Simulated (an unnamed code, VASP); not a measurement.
# Ge in VASP and in the unnamed code

INCAR

```
SYSTEM = Ge
PREC     = Accurate       ! precision mode
ENCUT    = 500            ! plane-wave cutoff, eV
EDIFF    = 1E-6           ! SCF threshold, eV
ISMEAR   = 0              ! smearing method
SIGMA    = 0.15           ! smearing width, eV
LREAL    = .False.        ! projectors in reciprocal space
LASPH    = .True.         ! aspherical terms in the spheres
NELM     = 120            ! most SCF steps
ALGO     = Normal         ! electronic algorithm
ISIF     = 2              ! what is computed and relaxed
LWAVE    = .False.        ! write WAVECAR
LCHARG   = .False.        ! write CHGCAR
GGA      = PS             ! functional
NBANDS   = 21             ! bands
GGA_COMPAT= .False.
```

The input KPOINTS:

```
regular mesh
0
Gamma
  20 20 20
  0 0 0
```

File POSCAR:

```
Ge
1.0
    0.0000000000      2.9178627698      2.6844337482
    2.9178627698      0.0000000000      2.6844337482
    2.9178627698      2.9178627698      0.0000000000
Ge
2
Direct
    0.5000000000      0.5000000000      0.5000000000
    0.7500000000      0.7500000000      0.7500000000
```

Input for the unnamed code:

```yaml
crystal:
  lattice:
    - [0.0, 2.9178627698, 2.6844337482]
    - [2.9178627698, 0.0, 2.6844337482]
    - [2.9178627698, 2.9178627698, 0.0]
  atoms:
    - { symbol: Ge, position: [0.5, 0.5, 0.5] }
    - { symbol: Ge, position: [0.75, 0.75, 0.75] }
basis:
  ecutwfc: 420
kpoints:
  mp_grid: { grid: [20, 20, 20] }
hamiltonian:
  xc: pbesol
scf:
  occupations: { method: gaussian, width: 0.15 }
output:
  forces: true
  stress: true
  eigenvalues: true
```

Alike in both runs: task single point; functional PBEsol; k mesh 20 × 20 × 20; occupations gaussian, width 0.15 eV; no spin polarisation.

|  | VASP | unnamed code |
| --- | --- | --- |
| version | VASP 6.6.1 | unnamed code |
| potentials or method | VASP PAW PBE potentials, release 64 (Ge_d) | scalar-relativistic, plane waves, PAW |
| plane-wave cutoff (eV) | 500 | 420 |
| valence electrons in the cell | 28 | 28 |

|  | VASP | unnamed code | unnamed code less VASP |
| --- | --- | --- | --- |
| gap on the k mesh at the Fermi level (eV) | none | none | - |
| pressure (GPa) | -0.2 | -0.1 | +0.13 |
| traceless stress, the component that is largest in VASP (GPa) | 3.26 | 3.25 | -0.009 |

VASP's potentials were made for PBE, not for PBEsol. A gap of «none» marks a metal or a gap that the smearing closes. With one functional, cell and mesh, what is left measures potentials, basis and numerics.

Run times:

|  | VASP | unnamed code |
| --- | --- | --- |
| wall time | not given | 26 s |
| run on | 1 core | 1 thread |
| processor | virtual AMD Turin | Arm Neoverse V2 |
| launch command | `mpirun -np 1 vasp_std > vasp.out` | `dft run input.yaml --threads 1 --pin off --max-ram 2560MiB --backend cpu --events-out ev --progress --plain --runs-dir out` |

Each time is that of a single run on a shared host, so it is rough. A run may also have computed things that aren't shown. The unnamed code was a development build.
